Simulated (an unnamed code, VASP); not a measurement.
## Ru: VASP beside the unnamed code

```
Ru
1.0
     2.70235    0.00000    0.00000
    -1.35117    2.34030    0.00000
     0.00000    0.00000   30.53193
Ru
5
Cartesian
  0.0000 1.5602 11.0000
  1.3512 0.7801 13.1330
  0.0000 1.5602 15.2660
  1.3512 0.7801 17.3989
  0.0000 1.5602 19.5319
```

Alike in both runs: task single point; functional r2SCAN; k mesh 15 × 15 × 1; occupations gaussian, width 0.1 eV; no spin polarisation.

|  | VASP | unnamed code |
| --- | --- | --- |
| version | VASP 6.6.1 | unnamed code |
| potentials or method | VASP PAW PBE potentials, release 64 (Ru_pv) | scalar-relativistic, plane waves, PAW |
| plane-wave cutoff (eV) | 520 | 500 |
| valence electrons in the cell | 70 | 80 |

|  | VASP | unnamed code | unnamed code less VASP |
| --- | --- | --- | --- |
| gap on the k mesh at the Fermi level (eV) | none | none | - |
| rms of the force components (eV/Å) | 0.380 | 0.397 | +0.0171 |

VASP's potentials were made for PBE, not for r2SCAN. Atom by atom the forces differ by 0.026 eV/Å (rms over components). A gap of «none» marks a metal or a gap that the smearing closes. VASP's potentials hold 70 valence electrons a cell and the unnamed code's 80, so a difference there can come from the potentials and not from the codes.

Time and hardware:

|  | VASP | unnamed code |
| --- | --- | --- |
| wall time | not given | 49 s |
| run on | 1 core | 1 thread |
| processor | Intel Xeon 8259CL | Arm Neoverse V1 |
| launch command | `mpirun -np 1 vasp_std > vasp.out` | `dft run input.yaml --threads 1 --pin off --max-ram 2560MiB --backend cpu --events-out ev --progress --plain --runs-dir out` |

Each run was timed once on a shared host, so it is rough. A run may also have computed things that aren't shown. The unnamed code was a development build.
